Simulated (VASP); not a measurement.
# SiC: single point with PBE+D3(BJ)

The system is SiC, a slab with vacuum.

```
C Si
1.0
     3.01600    0.00000    0.00000
    -1.50800    2.61193    0.00000
     0.00000    0.00000   28.00000
C Si
1 1
Direct
  0.33333 0.66667 0.51020
  0.66667 0.33333 0.48980
```

```json
{
 "Program": "VASP 6.6.1",
 "Task": "single point",
 "Functional": "PBE",
 "Dispersion": "D3(BJ)",
 "Potentials or basis": "VASP PAW PBE potentials, release 64 (C, Si)",
 "Cutoff": "520 eV",
 "k mesh": "9 × 9 × 1",
 "Occupations": "gaussian, width 0.02 eV",
 "Spin": "no spin polarisation",
 "Dipole correction": "yes",
 "Further INCAR settings": "ALGO = Normal; EDIFF = 1e-06; NBANDS = 11; NELMDL = -8"
}
```

```json
{
  "Largest force": "3.211 eV/Å",
  "Band gap on the k mesh": "1.45 eV (least direct gap 1.54 eV)",
  "Dispersion energy per atom": "-0.127 eV"
}
```

Forces in eV/Å, atoms in the order of the input:
```
C    0.000  0.000 -3.211
Si   0.000  0.000  3.211
```

Levels at points of the mesh, in eV from the valence-band top:
| k point | band 1 | band 2 | band 3 | band 4 | band 5 | band 6 | band 7 | band 8 |
| --- | --- | --- | --- | --- | --- | --- | --- | --- |
| (0.00, 0.00, 0.00) | -13.57 | -4.26 | -0.11 | -0.11 | 1.62 | 4.15 | 4.63 | 5.50 |

Wall time 41 s on 1 thread of Intel(R) Xeon(R) Platinum 8559C (Emerald Rapids), on a shared host, peak memory 0.34 GiB.
